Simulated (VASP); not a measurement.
# Si (I4_1/amd) in VASP: G0W0 quasiparticle levels with PBEsol

Aim: the G0W0 quasiparticle levels of Si with PBEsol.

All numbers are computed with VASP 6.6.1; they aren't measurements. Logs are shortened: lines on timing, memory, paths and dates and some standing lists are left out, and cuts for length are marked.

## 1. The cell of the first run

It takes space group I4_1/amd (No. 141, tetragonal). Conventional cell: a = 3.853 Å, b = 3.853 Å, c = 5.379 Å, α = 90.00°, β = 90.00°, γ = 90.00°. Within 3.1 Å of Si (site symmetry -4m2) lie 4 Si at 2.35 Å.

## 2. G0W0 quasiparticle levels, PBEsol

POSCAR

```
Si
1.0
    0.0000000000      2.7247216500      2.6896621261
    2.7247216500      0.0000000000      2.6896621261
    2.7247216500      2.7247216500      0.0000000000
Si
2
Direct
    0.0000000000      0.0000000000      0.0000000000
    0.2500000000      0.2500000000      0.2500000000
```

INCAR.step1

```
SYSTEM = Si
ALGO = Normal
EDIFF = 1E-8
ENCUT = 500
GGA = PS
ISMEAR = 0
LASPH = .True.
LCHARG = .False.
LREAL = .False.
LWAVE = .True.
NELM = 100
PREC = Accurate
SIGMA = 0.01
```

INCAR.step2

```
SYSTEM = Si
ALGO = Exact
EDIFF = 1E-8
ENCUT = 500
GGA = PS
ISMEAR = 0
ISTART = 1
LASPH = .True.
LCHARG = .False.
LOPTICS = .True.
LREAL = .False.
LWAVE = .True.
NBANDS = 223
NELM = 1
PREC = Accurate
SIGMA = 0.01
```

INCAR.step3

```
SYSTEM = Si
ALGO = EVGW0
EDIFF = 1E-8
ENCUT = 500
ENCUTGW = 180.0
GGA = PS
ISMEAR = 0
ISTART = 1
LASPH = .True.
LCHARG = .False.
LREAL = .False.
LWAVE = .False.
NBANDS = 223
NBANDSGW = 12
NELMGW = 1
NOMEGA = 96
OMEGAMAX = 20
PREC = Accurate
PRECFOCK = Fast
SIGMA = 0.01
```

KPOINTS

```
k-points
0
Gamma
  4 4 4
  0 0 0
```

Potentials or basis: VASP PAW PBE potentials, release 64 (Si_GW).

On the command line:

```
$ cat potpaw_PBE.64/Si_GW/POTCAR > POTCAR
$ cp INCAR.step1 INCAR
$ mpirun -np 1 vasp_std > vasp.out
$ cp INCAR.step2 INCAR
$ mpirun -np 1 vasp_std > vasp.out
$ cp INCAR.step3 INCAR
$ mpirun -np 1 vasp_std > vasp.out
```

OUTCAR:

```text
SYSTEM = Si
   EDIFF = 1E-8
   ENCUT = 500
   ENCUTGW = 180.0
   GGA = PS
   ISMEAR = 0
   ISTART = 1
   LASPH = .True.
   LREAL = .False.
   NELMGW = 1
   PREC = Accurate
   PRECFOCK = Fast

 ion  position               nearest neighbor table
   1  0.000  0.000  0.000-   2 2.35   2 2.35   2 2.35   2 2.35
   2  0.250  0.250  0.250-   1 2.35   1 2.35   1 2.35   1 2.35

  LATTYP: Found a body centered tetragonal cell.
 ALAT       =     3.8533383111
 C/A-ratio  =     1.3960166012

  Lattice vectors:

 A1 = (   0.0000000000,  -2.7247216500,  -2.6896621261)
 A2 = (   0.0000000000,   2.7247216500,  -2.6896621261)
 A3 = (   2.7247216500,   0.0000000000,   2.6896621261)

Analysis of symmetry for initial positions (statically):
=====================================================================
 Subroutine PRICEL returns:
 Original cell was already a primitive cell.

 Routine SETGRP: Setting up the symmetry group for a
 body centered tetragonal supercell.

 Subroutine GETGRP returns: Found 16 space group operations
 (whereof  8 operations were pure point group operations)
 out of a pool of 16 trial point group operations.

The static configuration has the point symmetry D_2d.
 The point group associated with its full space group is D_4h.

Analysis of symmetry for dynamics (positions and initial velocities):
=====================================================================
 Subroutine PRICEL returns:
 Original cell was already a primitive cell.

 Routine SETGRP: Setting up the symmetry group for a
 body centered tetragonal supercell.

 Subroutine GETGRP returns: Found 16 space group operations
 (whereof  8 operations were pure point group operations)
 out of a pool of 16 trial point group operations.

The dynamic configuration has the point symmetry D_2d.
 The point group associated with its full space group is D_4h.

 Subroutine INISYM returns: Found 16 space group operations
 (whereof  8 operations are pure point group operations),
 and found     1 'primitive' translations

----------------------------------------------------------------------------------------

                                     Primitive cell

  volume of cell :      39.9367

  direct lattice vectors                    reciprocal lattice vectors
     0.000000000  2.724721650  2.689662126    -0.183504983  0.183504983  0.185896955
     2.724721650  0.000000000  2.689662126     0.183504983 -0.183504983  0.185896955
     2.724721650  2.724721650  0.000000000     0.183504983  0.183504983 -0.185896955

  length of vectors
     3.828627747  3.828627747  3.853338311     0.319226934  0.319226934  0.319226934

  position of ions in fractional coordinates (direct lattice)
     0.000000000  0.000000000  0.000000000
     0.250000000  0.250000000  0.250000000

  ion indices of the primitive-cell ions
   primitive index   ion index
                 1           1
                 2           2

----------------------------------------------------------------------------------------

 KPOINTS: k-points

Automatic generation of k-mesh.
 Grid dimensions read from file:
 generate k-points for:    4    4    4

 Generating k-lattice:

  Cartesian coordinates                     Fractional coordinates (reciprocal lattice)
    -0.045876246  0.045876246  0.046474239     0.250000000  0.000000000  0.000000000
     0.045876246 -0.045876246  0.046474239     0.000000000  0.250000000  0.000000000
     0.045876246  0.045876246 -0.046474239     0.000000000  0.000000000  0.250000000

  Length of vectors
     0.079806734  0.079806734  0.079806734

  Shift w.r.t. Gamma in fractional coordinates (k-lattice)
     0.000000000  0.000000000  0.000000000

 Subroutine IBZKPT returns following result:
 ===========================================

 Found     13 irreducible k-points:

 Following reciprocal coordinates:
            Coordinates               Weight
  0.000000  0.000000  0.000000      1.000000
  0.250000  0.000000  0.000000      8.000000
  0.500000  0.000000  0.000000      4.000000
  0.250000  0.250000  0.000000      2.000000
  0.500000  0.250000  0.000000      8.000000
 -0.250000  0.250000  0.000000      4.000000
  0.500000  0.500000  0.000000      1.000000
  0.250000  0.000000  0.250000      4.000000
  0.500000  0.000000  0.250000     16.000000
 -0.250000  0.000000  0.250000      8.000000
 -0.250000  0.500000  0.250000      4.000000
  0.500000  0.000000  0.500000      2.000000
 -0.250000  0.250000  0.500000      2.000000
   k-points           NKPTS =     13   k-points in BZ     NKDIM =     64   number of bands    NBANDS=    223
   number of dos      NEDOS =    301   number of ions     NIONS =      2
   total plane-waves  NPLWV =  21952
   dimension x,y,z NGX =    28 NGY =   28 NGZ =   28
   dimension x,y,z NGXF=    56 NGYF=   56 NGZF=   56
   ions per type =               2
   NGX,Y,Z   is equivalent  to a cutoff of  12.16, 12.16, 12.08 a.u.
   NGXF,Y,Z  is equivalent  to a cutoff of  24.32, 24.32, 24.16 a.u.
 SYSTEM =  Si
   PREC   = accura    normal or accurate (medium, high low for compatibility)
   ISTART =      1    job   : 0-new  1-cont  2-samecut
   ICHARG =      0    charge: 1-file 2-atom 10-const
   ISPIN  =      1    spin polarized calculation?
   LNONCOLLINEAR =      F non collinear calculations
   LSORBIT =      F    spin-orbit coupling
   LASPH  =      T    aspherical Exc in radial PAW
   ENCUT  =  500.0 eV  36.75 Ry    6.06 a.u.   6.98  6.98  7.03*2*pi/ulx,y,z
   NELM   =     60;   NELMIN=  2; NELMDL=  0     # of ELM steps
   EDIFF  = 0.1E-07   stopping-criterion for ELM
   LREAL  =      F    real-space projection
   EDIFFG = 0.1E-06   stopping-criterion for IOM
   NSW    =      0    number of steps for IOM
   IBRION =     -1    ionic relax: 0-MD 1-quasi-New 2-CG
   NFREE  =      0    steps in history (QN), initial steepest desc. (CG)
   ISIF   =      0    stress and relaxation
   ISYM   =      3    0-nonsym 1-usesym 2-fastsym
   POTIM  = 0.5000    time-step for ionic-motion
   TEBEG  =    0.0;   TEEND  =   0.0 temperature during run
   PSTRESS=    0.0 pullay stress
   NELECT =       8.0000    total number of electrons
   NUPDOWN=      -1.0000    fix difference up-down
   EMIN   =  10.00;   EMAX   =-10.00  energy-range for DOS
   EFERMI =   0.00;   METHOD = LEGACY
   ISMEAR =     0;   SIGMA  =   0.01  broadening in eV -4-tet -1-fermi 0-gaus
   EFERMI_NEDOS =   21; number of points for ismear=-14 and -15
   IALGO  =     38    algorithm
   IMIX   =      4    mixing-type and parameters
     AMIX     =   0.40;   BMIX     =  1.00
     AMIX_MAG =   1.60;   BMIX_MAG =  1.00
  volume/ion in A,a.u.               =      19.97       134.75
  Fermi-wavevector in a.u.,A,eV,Ry     =   0.957887  1.810143 12.483985  0.917547
  Thomas-Fermi vector in A             =   2.086945
   LORBIT       =      0    0 simple, 1 ext, 2 COOP (PROOUT), +10 PAW based schemes
   GGA     = PS    functional components
   LHFCALC =     T    Hartree Fock is set to
   PRECFOCK=fast      Normal, Fast or Accurate (Low or Medium for compatibility)
   ENCUT4O =  -1.0   cutoff for four orbital integrals eV
   NKREDX  =     1    reduce k-point grid by
   NKREDY  =     1    reduce k-point grid by
   NKREDZ  =     1    reduce k-point grid by
   AEXX    =    1.0000 exact exchange contribution
   HFSCREEN=    0.0000 screening length (either q_TF or 0.3 A-1)
   HFSCREENC=   0.0000 screening length for correlation (either q_TF or 0.3 A-1)
   ENCUTFOCK=  -1.0 apply spherical cutoff to Coloumb kernel
   IVDW    =     0    specifies the selected vdW correction
   LEPSILON=     F    determine dielectric tensor
   LRPA    =     F    only Hartree local field effects (RPA)
   LRPAFORCE           =     F    calculate RPA forces
   ENCUTGW             = 180.0    cutoff for response function in eV
   ENCUTGWSOFT         = 144.0    soft cutoff for Coulomb kernel in GW response function in eV
   ENCUTLF             =  -1.0    cutoff for local field effects
   NELMGW              =     1    number of iterations in solving QP/BSE equation
   NELMHF              =     1    number of iterations in the inner HF iteration
   NKREDLFX            =     1    NKREDLFY  =   1   NKREDLFZ  =   1
 non-spin polarized calculation
 Gauss-broadening in eV      SIGMA  =   0.01
  energy-cutoff  :      500.00
  volume of cell :       39.94
 maximum number of plane-waves:      1028
  NGX = 16; NGY = 16; NGZ = 16
   NGX = 13   NGY = 13   NGZ = 13
 maximum number of plane-waves:       226

 QP shifts <psi_nk| G(iteration)W_0 |psi_nk>: iteration 1
 for sc-GW calculations column KS-energies equals QP-energies in previous step
 and V_xc(KS)=  KS-energies - (<T + V_ion + V_H > + <T+V_H+V_ion>^1  + <V_x>^1)

 k-point   1 :       0.0000    0.0000    0.0000
  band No.  KS-energies  QP-energies   sigma(KS)   V_xc(KS)     V^pw_x(r,r')   Z            occupation Imag(sigma)

      1      -6.5262      -6.9910     -11.1396     -10.4764     -17.4790       0.7008       2.0000       1.1590
      2       5.4634       4.8822     -12.1793     -11.4151     -13.0066       0.7605       2.0000       0.0154
      3       5.4634       4.8822     -12.1793     -11.4151     -13.0066       0.7605       2.0000       0.0154
      4       5.5528       4.9737     -12.1550     -11.3929     -12.9634       0.7598       2.0000       0.0153
      5       7.9643       8.0681     -10.0328     -10.1695      -5.6018       0.7594       0.0000      -0.0740
      6       8.0103       8.1131     -10.0279     -10.1631      -5.5870       0.7601       0.0000      -0.0739
      7       8.0103       8.1131     -10.0279     -10.1631      -5.5870       0.7601       0.0000      -0.0739
      8       8.8375       9.0290     -10.8195     -11.0765      -5.8108       0.7453       0.0000      -0.0986
      9      13.0438      13.1922      -9.8669     -10.0619      -4.2238       0.7613       0.0000      -0.2060
     10      13.1984      13.1269      -8.1600      -8.0684      -2.6427       0.7815       0.0000      -0.2817
     11      13.2780      13.4253      -9.8785     -10.0741      -4.1798       0.7532       0.0000      -0.2207
     12      16.4476      16.3301      -8.6719      -8.5168      -2.2652       0.7576       0.0000      -0.5647

 k-point   2 :       0.2500    0.0000    0.0000
  band No.  KS-energies  QP-energies   sigma(KS)   V_xc(KS)     V^pw_x(r,r')   Z            occupation Imag(sigma)

      1      -5.7205      -6.1678     -11.2435     -10.5533     -17.2160       0.6479       2.0000       0.9916
      2       1.5271       0.9827     -11.4799     -10.7275     -13.7623       0.7235       2.0000       0.0850
      3       4.6750       4.1039     -11.9366     -11.1787     -12.9737       0.7534       2.0000       0.0146
      4       4.7697       4.2014     -11.9291     -11.1747     -12.9397       0.7534       2.0000       0.0136
      5       7.4467       7.5409     -10.1075     -10.2313      -5.7070       0.7606       0.0000      -0.0709
      6       8.9180       9.0193     -10.0446     -10.1793      -5.3353       0.7527       0.0000      -0.0902
      7       8.9592       9.0603     -10.0861     -10.2206      -5.3588       0.7522       0.0000      -0.0919
      8      12.3478      12.4327     -10.5065     -10.6220      -4.7573       0.7351       0.0000      -0.2130
      9      12.5792      12.6665      -9.6050      -9.7224      -4.0319       0.7438       0.0000      -0.2207
     10      12.6346      12.7185      -9.5773      -9.6901      -3.9888       0.7436       0.0000      -0.2258
     11      14.2706      14.1904      -8.3095      -8.2022      -2.4730       0.7482       0.0000      -0.3418
     12      17.1620      17.1221      -9.0372      -8.9827      -2.6554       0.7314       0.0000      -0.5177
[... 148 lines left out ...]
      1      -2.3782      -2.8751     -11.5802     -10.8671     -16.0011       0.6967       2.0000       0.4707
      2      -2.3782      -2.8751     -11.5802     -10.8671     -16.0011       0.6967       2.0000       0.4707
      3       2.6348       2.0351     -11.5037     -10.6864     -13.4084       0.7337       2.0000       0.0440
      4       2.6348       2.0351     -11.5037     -10.6864     -13.4084       0.7337       2.0000       0.0440
      5       6.0911       6.1274      -9.0730      -9.1198      -5.0564       0.7744       0.0000      -0.0665
      6       6.0911       6.1274      -9.0730      -9.1198      -5.0564       0.7744       0.0000      -0.0665
      7      15.5420      15.6044     -10.7338     -10.8200      -3.7110       0.7230       0.0000      -0.5297
      8      15.5420      15.6044     -10.7338     -10.8200      -3.7110       0.7230       0.0000      -0.5297
      9      16.4343      16.4599     -10.5692     -10.6039      -3.9800       0.7366       0.0000      -0.5463
     10      16.4343      16.4599     -10.5692     -10.6039      -3.9800       0.7366       0.0000      -0.5463
     11      17.9288      17.9876     -10.1366     -10.2177      -3.3113       0.7251       0.0000      -0.6736
     12      17.9288      17.9876     -10.1366     -10.2177      -3.3113       0.7251       0.0000      -0.6736

 k-point  13 :      -0.2500    0.2500    0.5000
  band No.  KS-energies  QP-energies   sigma(KS)   V_xc(KS)     V^pw_x(r,r')   Z            occupation Imag(sigma)

      1      -2.1975      -2.6882     -11.7091     -10.9946     -16.0636       0.6867       2.0000       0.4464
      2      -2.1975      -2.6882     -11.7091     -10.9946     -16.0636       0.6867       2.0000       0.4464
      3       1.5533       1.0033     -10.8054     -10.0540     -12.8874       0.7320       2.0000       0.0696
      4       1.5533       1.0033     -10.8054     -10.0540     -12.8874       0.7320       2.0000       0.0696
      5       9.7543       9.7624      -9.7274      -9.7381      -4.9250       0.7542       0.0000      -0.1032
      6       9.7543       9.7624      -9.7274      -9.7381      -4.9250       0.7542       0.0000      -0.1032
      7      10.5507      10.6688     -10.0461     -10.2052      -4.6693       0.7419       0.0000      -0.1516
      8      10.5507      10.6688     -10.0461     -10.2052      -4.6693       0.7419       0.0000      -0.1516
      9      15.8699      15.9229     -10.6874     -10.7605      -3.8978       0.7252       0.0000      -0.5240
     10      15.8699      15.9229     -10.6874     -10.7605      -3.8978       0.7252       0.0000      -0.5240
     11      18.3207      18.3900     -10.4057     -10.4998      -3.3959       0.7362       0.0000      -0.7116
     12      18.3207      18.3900     -10.4057     -10.4998      -3.3959       0.7362       0.0000      -0.7116
```

Wall time 3.8 min (1 thread of Intel Xeon Platinum 8488C (Sapphire Rapids), shared host); peak memory 0.56 GiB.

What came out:

* Quasiparticle gap: 1.05 eV
* Least direct quasiparticle gap: 3.09 eV
* Band gap of the starting levels on the mesh: 0.43 eV
* Least direct gap of the starting levels on the mesh: 2.41 eV

Caveat: the k points lie up to 0.50 Å⁻¹ apart; bands, screening cutoff and mesh are small and nothing is extrapolated, so the quasiparticle values aren't converged.
